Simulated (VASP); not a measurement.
The system is ZnSiP2.

```
Zn P Si
1.0
    -2.68670    2.68670    5.23003
     2.68670   -2.68670    5.23003
     2.68670    2.68670   -5.23003
Zn P Si
2 4 2
Direct
  0.75000 0.25000 0.50000
  0.00000 0.00000 0.00000
  0.14230 0.62500 0.01730
  0.60770 0.12500 0.98270
  0.87500 0.85770 0.48270
  0.37500 0.39230 0.51730
  0.25000 0.75000 0.50000
  0.50000 0.50000 0.00000
```

Base run:

- Program: VASP 6.6.1
- Functional: PBEsol
- Potentials or basis: VASP PAW PBE potentials, release 64 (Zn, P, Si)
- Cutoff: 500 eV
- k mesh: 7 × 7 × 7
- Occupations: fermi-dirac, width 0.05 eV
- Spin: no spin polarisation

Its results: band gap on the k mesh 1.20 eV; pressure -0.6 GPa; largest force 0.145 eV/Å.

**Question.** The run is repeated on the same cell with these changes: functional from PBEsol to LDA; potentials or basis from VASP PAW PBE potentials, release 64 (Zn, P, Si) to VASP PAW LDA potentials, release 64 (Zn, P, Si). What comes out?

**Answer.** Band gap on the k mesh 1.19 eV; pressure -2.7 GPa; largest force 0.190 eV/Å.

Caveats: the PAW data sets were made with another functional, which shifts forces and pressure a little (at least some runs).

A k mesh can miss the band edges.

Wall-clock times with 8 atoms in the input: PBEsol single point, 97 s; LDA single point, 1.8 min. They ran on one MPI rank of Intel Xeon 6975P-C (Granite Rapids). Launch command: `mpirun -np 1 vasp_std > vasp.out`. This isn't a like-for-like benchmark. The hosts were shared with other jobs, which can slow a run.
